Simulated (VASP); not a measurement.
Set up this calculation in VASP 6.6.1, as the native input.

- Task: single point
- Functional: LDA
- Potentials or basis: VASP PAW LDA potentials, release 64 (Ba_sv, Zr_sv, O)
- Cutoff: 600 eV
- k mesh: 4 × 4 × 4
- Occupations: fermi-dirac, width 0.02 eV
- Spin: no spin polarisation
- Dipole correction: no
- Further INCAR settings: ALGO = Normal; EDIFF = 1e-06; NBANDS = 28

The structure of BaZrO3 lies in POSCAR:

```
BaZrO3
1.0
    4.1913400000      0.0000000000      0.0000000000
    0.0000000000      4.1913400000      0.0000000000
    0.0000000000      0.0000000000      4.1913400000
Ba Zr O
1 1 3
Direct
    0.9934900000      0.9907900000      0.0068200000
    0.4851700000      0.4943300000      0.5042000000
    0.9964300000      0.4881700000      0.5061200000
    0.5216600000      0.9979200000      0.5151300000
    0.5237000000      0.5022400000      0.0247700000
```

These files were run (other wordings do the same):

INCAR

```
SYSTEM = BaZrO3
ALGO = Normal ; EDIFF = 1E-6
ENCUT = 600 ; GGA_COMPAT = .False.
ISIF = 2 ; ISMEAR = -1
LASPH = .True. ; LCHARG = .True.
LELF = .True. ; LREAL = .False.
LVHAR = .True. ; LWAVE = .False.
NBANDS = 28 ; NELM = 120
PREC = Accurate ; SIGMA = 0.02
```

KPOINTS

```
k-points
0
Gamma
  4 4 4
  0 0 0
```

Potentials or basis: VASP PAW LDA potentials, release 64 (Ba_sv, Zr_sv, O).

Launch:

```bash
$ cat potpaw_LDA.64/Ba_sv/POTCAR potpaw_LDA.64/Zr_sv/POTCAR potpaw_LDA.64/O/POTCAR > POTCAR
$ mpirun -np 1 vasp_std > vasp.out
```

Results of the run:

The pressure is -3.7 GPa and the largest force is 0.924 eV/Å. The band gap on the k mesh is 3.13 eV (least direct gap 3.38 eV).

Caveat: the cell stands under tension; spin-orbit coupling is left out, which moves the levels of the heavy elements.

It took 80 s on 1 thread of Intel Xeon 8481C (shared host), peak memory 0.24 GiB.
